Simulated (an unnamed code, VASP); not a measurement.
**Two plane-wave programs on Zr2N**

```xyz
6
Lattice="5.3552 0.0000 0.0000 0.0000 5.3552 0.0000 0.0000 0.0000 3.2771" Properties=species:S:1:pos:R:3 pbc="T T T"
Zr    1.5739    1.5739    0.0000
Zr    3.7813    3.7813    0.0000
Zr    4.2516    1.1037    1.6385
Zr    1.1037    4.2516    1.6385
N     0.0000    0.0000    0.0000
N     2.6776    2.6776    1.6385
```

Alike in both runs: functional PBEsol; k mesh 2 × 2 × 4; occupations gaussian, width 0.1 eV; no spin polarisation.

The unnamed code relaxed the structure, and its values are those at the end. VASP's run is a single point on that final structure, the one shown.

|  | VASP | unnamed code |
| --- | --- | --- |
| version | VASP 6.6.1 | unnamed code |
| potentials or method | VASP PAW PBE potentials, release 64 (Zr_sv, N) | scalar-relativistic, plane waves, PAW |
| plane-wave cutoff (eV) | 520 | 420 |
| valence electrons in the cell | 58 | 58 |

|  | VASP | unnamed code | unnamed code less VASP |
| --- | --- | --- | --- |
| gap on the k mesh at the Fermi level (eV) | none | none | - |
| pressure (GPa) | 0.2 | 0.0 | -0.24 |

VASP's potentials were made for PBE, not for PBEsol. A gap of «none» marks a metal or a gap that the smearing closes.

The k mesh is coarse, so the values compare programs but aren't converged.

Run times:

|  | unnamed code | VASP |
| --- | --- | --- |
| wall time | 14 s | not given |
| run on | 1 thread | 1 core |
| processor | Arm Neoverse V1 | AMD EPYC 9R45 (Zen 5) |
| launch command | `dft run input.yaml --threads 1 --pin off --max-ram 2560MiB --backend cpu --events-out ev --progress --plain --runs-dir out` | `mpirun -np 1 vasp_std > vasp.out` |

Each time is that of a single run on a host shared with other jobs, which can slow it. The unnamed code's time covers its whole relaxation, of 6 steps. The unnamed code was a development build. These times show the scale of the cost.
